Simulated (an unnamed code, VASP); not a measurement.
**One calculation of SnPb3O4, two programs**

```
Sn Pb O
1.0
     4.00177    0.00000    0.00000
     0.00000    4.00177    0.00000
     0.00000    0.00000   10.91300
Sn Pb O
1 3 4
Direct
  0.00000 0.00000 0.10756
  0.00000 0.00000 0.60518
  0.50000 0.50000 0.38324
  0.50000 0.50000 0.89447
  0.00000 0.50000 0.00831
  0.00000 0.50000 0.49647
  0.50000 0.00000 0.00831
  0.50000 0.00000 0.49647
```

Alike in both runs: functional PBE; k mesh 8 × 8 × 4; occupations gaussian, width 0.02 eV; no spin polarisation.

The unnamed code relaxed the structure, and its values are those at the end. VASP's run is a single point on that final structure, the one shown.

```csv
,VASP,unnamed code
version,VASP 6.6.1,unnamed code
potentials or method,"VASP PAW PBE potentials, release 64 (Sn_d, Pb_d, O)","scalar-relativistic, plane waves, PAW"
plane-wave cutoff (eV),520,420
valence electrons in the cell,80,80
```

The unnamed code gave:

| Quantity | Value |
| --- | --- |
| gap on the k mesh at the Fermi level (eV) | 1.48 |
| least direct gap on the mesh (eV) | 1.76 |
| pressure (GPa) | 0.0 |
| rms of the force components (eV/Å) | 0.000 |

Q: Estimate VASP's values.

A: gap on the k mesh at the Fermi level (eV): 1.48; least direct gap on the mesh (eV): 1.73; pressure (GPa): 0.1; rms of the force components (eV/Å): 0.020.

Neither program's run includes spin-orbit coupling.

Run times:

|  | unnamed code | VASP |
| --- | --- | --- |
| wall time | 137 s | not given |
| run on | 1 thread | 1 core |
| processor | Intel Xeon 6975P-C (Granite Rapids) | Intel Xeon 6975P-C (Granite Rapids) |
| launch command | `dft run input.yaml --threads 1 --pin off --max-ram 2560MiB --backend cpu --events-out ev --progress --plain --runs-dir out` | `mpirun -np 1 vasp_std > vasp.out` |

Each time is that of a single run on a host shared with other jobs, which can slow it. The unnamed code's time covers its whole relaxation, of 7 steps. The unnamed code was a development build.
